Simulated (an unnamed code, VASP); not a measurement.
Nb: VASP and the unnamed code over several settings

```xyz
1
Lattice="-1.4546 1.6009 1.6273 1.6190 -1.9818 2.1726 1.2183 1.7455 -2.0082" Properties=species:S:1:pos:R:3 pbc="T T T"
Nb    0.0000    0.0000    0.0000
```

Change from the starting cell: cell sheared at random, sigma 0.1, atoms nudged by 0.01 Å.

Single points on this cell with VASP 6.6.1 and the unnamed code. Each row is one pair of runs. Alike in all rows: spin: off; k mesh: 6 × 6 × 7; smearing: fermi-dirac, width 0.05 eV; VASP's potentials, cutoff: VASP PAW PBE potentials, release 64 (Nb_sv), 520 eV; the unnamed code's potentials, cutoff: unnamed-code PAW, 420 eV.

```tsv
level	gap on the k mesh at the Fermi level (eV), VASP	gap on the k mesh at the Fermi level (eV), the unnamed code	pressure (GPa), VASP	pressure (GPa), the unnamed code
PBE0	?	none	?	6.3
B3LYP	none	none	12.5	13.0
PBEsol-based global hybrid	none	none	1.1	1.9
```

Fill in what VASP gave in row 1.

gap on the k mesh at the Fermi level (eV): none; pressure (GPa): 5.5.

A gap of «none» marks a metal or a gap that the smearing closes.

The k mesh is coarse, so the values compare programs but aren't converged.

The unnamed code was a development build.
